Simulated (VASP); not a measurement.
# CaMg (Fm-3m) in VASP: relaxation of cell and atoms with LDA

Aim: the relaxation of cell and atoms of CaMg with LDA.

All numbers are computed with VASP 6.6.1; they aren't measurements. Logs are shortened: lines on timing, memory, paths and dates and some standing lists are left out, and cuts for length are marked.

### Step 1. The cell of the first run

Symmetry: Fm-3m, No. 225, cubic system. The conventional cell has a = 6.411 Å, b = 6.411 Å, c = 6.411 Å, α = 90.00°, β = 90.00°, γ = 90.00°. Ca (site symmetry m-3m) has 6 Mg at 3.21 Å within 4.2 Å. Mg (site symmetry m-3m) has 6 Ca at 3.21 Å within 4.2 Å.

### Step 2. Relaxation of cell and atoms, LDA

Input file INCAR:

```
SYSTEM = CaMg
PREC = Accurate ; ENCUT = 600
EDIFF = 1E-7 ; ISMEAR = 0
SIGMA = 0.1 ; LREAL = .FALSE.
LASPH = .TRUE. ; NELM = 120
ALGO = Normal ; ISIF = 3
LWAVE = .FALSE. ; LCHARG = .FALSE.
IBRION = 2 ; NSW = 80
EDIFFG = -0.01 ; GGA_COMPAT = .FALSE.
NELMIN = 4
```

Input file KPOINTS:

```
regular mesh
0
G
  6 6 6
  0 0 0
```

Input file POSCAR:

```
CaMg
1.0
    0.0000000000      3.2054106647      3.2054106647
    3.2054106647      0.0000000000      3.2054106647
    3.2054106647      3.2054106647      0.0000000000
Ca Mg
1 1
Direct
    0.0000000000      0.0000000000      0.0000000000
    0.5000000000      0.5000000000      0.5000000000
```

Potentials or basis: VASP PAW LDA potentials, release 64 (Ca_sv, Mg).

Command:

```sh
cat potpaw_LDA.64/Ca_sv/POTCAR potpaw_LDA.64/Mg/POTCAR > POTCAR
mpirun -np 1 vasp_std > vasp.out
```

OUTCAR:

```text
SYSTEM = CaMg
   PREC = Accurate
   ENCUT = 600
   EDIFF = 1E-7
   ISMEAR = 0
   LREAL = .FALSE.
   LASPH = .TRUE.
   NELM = 120
   ISIF = 3
   IBRION = 2
   NSW = 80
   EDIFFG = -0.01
   NELMIN = 4

 ion  position               nearest neighbor table
   1  0.000  0.000  0.000-   2 3.21   2 3.21   2 3.21   2 3.21   2 3.21   2 3.21
   2  0.500  0.500  0.500-   1 3.21   1 3.21   1 3.21   1 3.21   1 3.21   1 3.21

  LATTYP: Found a face centered cubic cell.
 ALAT       =     6.4108213294

  Lattice vectors:

 A1 = (   0.0000000000,   3.2054106647,   3.2054106647)
 A2 = (   3.2054106647,   0.0000000000,   3.2054106647)
 A3 = (   3.2054106647,   3.2054106647,   0.0000000000)

Analysis of symmetry for initial positions (statically):
=====================================================================
 Subroutine PRICEL returns:
 Original cell was already a primitive cell.

 Routine SETGRP: Setting up the symmetry group for a
 face centered cubic supercell.

 Subroutine GETGRP returns: Found 48 space group operations
 (whereof 48 operations were pure point group operations)
 out of a pool of 48 trial point group operations.

The static configuration has the point symmetry O_h .

Analysis of symmetry for dynamics (positions and initial velocities):
=====================================================================
 Subroutine PRICEL returns:
 Original cell was already a primitive cell.

 Routine SETGRP: Setting up the symmetry group for a
 face centered cubic supercell.

 Subroutine GETGRP returns: Found 48 space group operations
 (whereof 48 operations were pure point group operations)
 out of a pool of 48 trial point group operations.

The dynamic configuration has the point symmetry O_h .

 Subroutine INISYM returns: Found 48 space group operations
 (whereof 48 operations are pure point group operations),
 and found     1 'primitive' translations

----------------------------------------------------------------------------------------

                                     Primitive cell

  volume of cell :      65.8690

  direct lattice vectors                    reciprocal lattice vectors
     0.000000000  3.205410665  3.205410665    -0.155986253  0.155986253  0.155986253
     3.205410665  0.000000000  3.205410665     0.155986253 -0.155986253  0.155986253
     3.205410665  3.205410665  0.000000000     0.155986253  0.155986253 -0.155986253

  length of vectors
     4.533135235  4.533135235  4.533135235     0.270176116  0.270176116  0.270176116

  position of ions in fractional coordinates (direct lattice)
     0.000000000  0.000000000  0.000000000
     0.500000000  0.500000000  0.500000000

  ion indices of the primitive-cell ions
   primitive index   ion index
                 1           1
                 2           2

----------------------------------------------------------------------------------------

 KPOINTS: regular mesh

Automatic generation of k-mesh.
 Grid dimensions read from file:
 generate k-points for:    6    6    6

 Generating k-lattice:

  Cartesian coordinates                     Fractional coordinates (reciprocal lattice)
    -0.025997709  0.025997709  0.025997709     0.166666667  0.000000000  0.000000000
     0.025997709 -0.025997709  0.025997709     0.000000000  0.166666667  0.000000000
     0.025997709  0.025997709 -0.025997709     0.000000000  0.000000000  0.166666667

  Length of vectors
     0.045029353  0.045029353  0.045029353

  Shift w.r.t. Gamma in fractional coordinates (k-lattice)
     0.000000000  0.000000000  0.000000000

 Subroutine IBZKPT returns following result:
 ===========================================

 Found     16 irreducible k-points:

 Following reciprocal coordinates:
            Coordinates               Weight
  0.000000  0.000000  0.000000      1.000000
  0.166667  0.000000  0.000000      8.000000
  0.333333  0.000000  0.000000      8.000000
  0.500000  0.000000  0.000000      4.000000
  0.166667  0.166667  0.000000      6.000000
  0.333333  0.166667  0.000000     24.000000
[... 8 lines left out ...]
 -0.333333  0.333333  0.166667     24.000000
 -0.333333  0.500000  0.166667     12.000000
   k-points           NKPTS =     16   k-points in BZ     NKDIM =     16   number of bands    NBANDS=     10
   number of dos      NEDOS =    301   number of ions     NIONS =      2
   total plane-waves  NPLWV =  46656
   dimension x,y,z NGX =    36 NGY =   36 NGZ =   36
   dimension x,y,z NGXF=    72 NGYF=   72 NGZF=   72
   ions per type =               1   1
   NGX,Y,Z   is equivalent  to a cutoff of  13.20, 13.20, 13.20 a.u.
   NGXF,Y,Z  is equivalent  to a cutoff of  26.40, 26.40, 26.40 a.u.
 SYSTEM =  CaMg
   PREC   = accura    normal or accurate (medium, high low for compatibility)
   ISTART =      0    job   : 0-new  1-cont  2-samecut
   ICHARG =      2    charge: 1-file 2-atom 10-const
   ISPIN  =      1    spin polarized calculation?
   LNONCOLLINEAR =      F non collinear calculations
   LSORBIT =      F    spin-orbit coupling
   LASPH  =      T    aspherical Exc in radial PAW
   ENCUT  =  600.0 eV  44.10 Ry    6.64 a.u.   9.05  9.05  9.05*2*pi/ulx,y,z
   NELM   =    120;   NELMIN=  4; NELMDL= -5     # of ELM steps
   EDIFF  = 0.1E-06   stopping-criterion for ELM
   LREAL  =      F    real-space projection
   EDIFFG = -.1E-01   stopping-criterion for IOM
   NSW    =     80    number of steps for IOM
   IBRION =      2    ionic relax: 0-MD 1-quasi-New 2-CG
   NFREE  =      1    steps in history (QN), initial steepest desc. (CG)
   ISIF   =      3    stress and relaxation
   ISYM   =      2    0-nonsym 1-usesym 2-fastsym
   POTIM  = 0.5000    time-step for ionic-motion
   TEBEG  =    0.0;   TEEND  =   0.0 temperature during run
   PSTRESS=    0.0 pullay stress
   NELECT =      12.0000    total number of electrons
   NUPDOWN=      -1.0000    fix difference up-down
   EMIN   =  10.00;   EMAX   =-10.00  energy-range for DOS
   EFERMI =   0.00;   METHOD = LEGACY
   ISMEAR =     0;   SIGMA  =   0.10  broadening in eV -4-tet -1-fermi 0-gaus
   EFERMI_NEDOS =   21; number of points for ismear=-14 and -15
   IALGO  =     38    algorithm
   IMIX   =      4    mixing-type and parameters
     AMIX     =   0.40;   BMIX     =  1.00
     AMIX_MAG =   1.60;   BMIX_MAG =  1.00
  volume/ion in A,a.u.               =      32.93       222.25
  Fermi-wavevector in a.u.,A,eV,Ry     =   0.928058  1.753774 11.718573  0.861291
  Thomas-Fermi vector in A             =   2.054193
   LORBIT       =      0    0 simple, 1 ext, 2 COOP (PROOUT), +10 PAW based schemes
   GGA     = CA    functional components
   LHFCALC =     F    Hartree Fock is set to
   AEXX    =    0.0000 exact exchange contribution
   IVDW    =     0    specifies the selected vdW correction
   LEPSILON=     F    determine dielectric tensor
   LRPA    =     F    only Hartree local field effects (RPA)
 conjugate gradient relaxation of ions
 non-spin polarized calculation
 Gauss-broadening in eV      SIGMA  =   0.10
  energy-cutoff  :      600.00
  volume of cell :       65.87
 maximum number of plane-waves:      2215
   NGX = 19   NGY = 19   NGZ = 19

 number of electron      11.9999999 magnetization

 Free energy of the ion-electron system (eV)
  ---------------------------------------------------
  ext. energy  EPLUGINS =         0.00000000
  ---------------------------------------------------
  free energy    TOTEN  =        -3.56411701 eV

  energy without entropy =       -3.55125564  energy(sigma->0) =       -3.55768632

 E-fermi :   1.7885     XC(G=0):  -8.1707

 val. band max:        1.7692258595   @ k =   0.3333   0.3333   0.0000
 cond. band min:       1.8419421346   @ k =   0.5000   0.3333   0.0000
 fundamental gap:      0.0727162751
 Fermi energy:         1.7885100907

 k-point     1 :       0.0000    0.0000    0.0000
  band No.  band energies     occupation
      1     -39.4675      2.00000
      2     -20.7644      2.00000
      3     -20.7644      2.00000
      4     -20.7644      2.00000
      5      -3.2247      2.00000
      6       3.6412      0.00000
      7       3.6412      0.00000
      8       3.6412      0.00000
      9       4.1696      0.00000
     10       4.1696      0.00000

 k-point     2 :       0.1667    0.0000    0.0000
  band No.  band energies     occupation
      1     -39.4671      2.00000
      2     -20.7729      2.00000
      3     -20.7657      2.00000
      4     -20.7657      2.00000
      5      -2.8961      2.00000
      6       2.9385      0.00000
      7       3.5542      0.00000
      8       3.5542      0.00000
      9       4.0756      0.00000
     10       4.0756      0.00000

 k-point     3 :       0.3333    0.0000    0.0000
  band No.  band energies     occupation
      1     -39.4661      2.00000
      2     -20.7898      2.00000
      3     -20.7681      2.00000
      4     -20.7681      2.00000
      5      -1.9507      2.00000
      6       1.3069      2.00000
      7       3.0750      0.00000
      8       3.0750      0.00000
      9       4.6241      0.00000
     10       4.6241      0.00000

 k-point     4 :       0.5000    0.0000    0.0000
  band No.  band energies     occupation
      1     -39.4656      2.00000
      2     -20.7982      2.00000
      3     -20.7694      2.00000
      4     -20.7694      2.00000
      5      -0.6911      2.00000
      6      -0.2570      2.00000
      7       2.8720      0.00000
      8       2.8720      0.00000
      9       5.1037      0.00000
     10       5.1288      0.00000
[... 118 lines left out ...]
 k-point    14 :       0.5000    0.3333    0.1667
  band No.  band energies     occupation
      1     -39.4655      2.00000
      2     -20.7894      2.00000
      3     -20.7781      2.00000
      4     -20.7723      2.00000
      5      -1.2249      2.00000
      6       1.5144      1.99989
      7       1.8728      0.23339
      8       2.9560      0.00000
      9       4.3751      0.00000
     10       4.9330      0.00000

 k-point    15 :      -0.3333    0.3333    0.1667
  band No.  band energies     occupation
      1     -39.4652      2.00000
      2     -20.7905      2.00000
      3     -20.7820      2.00000
      4     -20.7742      2.00000
      5      -0.3130      2.00000
      6       0.6077      2.00000
      7       1.7012      1.78287
      8       2.6795      0.00000
      9       4.4350      0.00000
     10       5.0364      0.00000

 k-point    16 :      -0.3333    0.5000    0.1667
  band No.  band energies     occupation
      1     -39.4650      2.00000
      2     -20.7907      2.00000
      3     -20.7816      2.00000
      4     -20.7774      2.00000
      5      -0.2346      2.00000
      6       1.0315      2.00000
      7       1.6512      1.94780
      8       2.3303      0.00000
      9       4.6089      0.00000
     10       4.7010      0.00000

------------------------ aborting loop because EDIFF is reached ----------------------------------------

  FORCE on cell =-STRESS in cart. coord.  units (eV):
  Direction    XX          YY          ZZ          XY          YZ          ZX
  --------------------------------------------------------------------------------------
  -------------------------------------------------------------------------------------
  Total       -0.0149369     -0.0149369     -0.0149369     -0.0000000     -0.0000000      0.0000000
  in kB       -0.3633213     -0.3633213     -0.3633213     -0.0000000     -0.0000000      0.0000000
  external PRESSURE =      -0.3633213 kB  Pullay stress =       0.0000000 kB

 VOLUME and BASIS-vectors are now :
 -----------------------------------------------------------------------------
  energy-cutoff  :      600.00
  volume of cell :       65.87
      direct lattice vectors                 reciprocal lattice vectors
     0.000000000  3.205410665  3.205410665    -0.155986253  0.155986253  0.155986253
     3.205410665  0.000000000  3.205410665     0.155986253 -0.155986253  0.155986253
     3.205410665  3.205410665  0.000000000     0.155986253  0.155986253 -0.155986253

 POSITION                                       TOTAL-FORCE (eV/Angst)
 -----------------------------------------------------------------------------------
      0.00000      0.00000      0.00000        -0.000000      0.000000      0.000000
      3.20541      3.20541      3.20541         0.000000     -0.000000     -0.000000
 -----------------------------------------------------------------------------------
    total drift:                               -0.000000      0.000000      0.000000

  FREE ENERGIE OF THE ION-ELECTRON SYSTEM (eV)
  ---------------------------------------------------
  free  energy   TOTEN  =        -3.5641170069 eV

  energy  without entropy=       -3.5512556406  energy(sigma->0) =       -3.55768632

 reached required accuracy - stopping structural energy minimisation
```

Run time: 9.6 s. Hardware: 1 thread of Intel Xeon 8481C, shared host; peak memory 0.18 GiB.

Results:

```
Free energy             : -3.5641 eV
Pressure after relaxing : 0.0 GPa
Band gap on the k mesh  : zero (bands 6 and 7 overlap by 2.40 eV)
```

Final structure:
```yaml
crystal:
  lattice:
    - [0.00000, 3.20541, 3.20541]
    - [3.20541, 0.00000, 3.20541]
    - [3.20541, 3.20541, 0.00000]
  atoms:
    - { symbol: Ca, position: [0.00000, 0.00000, 0.00000] }
    - { symbol: Mg, position: [0.50000, 0.50000, 0.50000] }
```

Levels at points of the mesh, in eV from the Fermi level:
| k point | band 3 | band 4 | band 5 | band 6 | band 7 | band 8 | band 9 | band 10 |
| --- | --- | --- | --- | --- | --- | --- | --- | --- |
| (0.00, 0.00, 0.00) | -22.55 | -22.55 | -5.01 | 1.85 | 1.85 | 1.85 | 2.38 | 2.38 |
| (0.50, 0.00, 0.00) | -22.56 | -22.56 | -2.48 | -2.05 | 1.08 | 1.08 | 3.32 | 3.34 |
| (0.50, 0.50, 0.00) | -22.57 | -22.57 | -2.31 | -0.97 | 0.48 | 2.02 | 2.02 | 2.84 |

Caveat: the relaxation stopped at its first step, so nothing moved.

The gap in the log of VASP goes by the Fermi energy; the results here count the filled bands.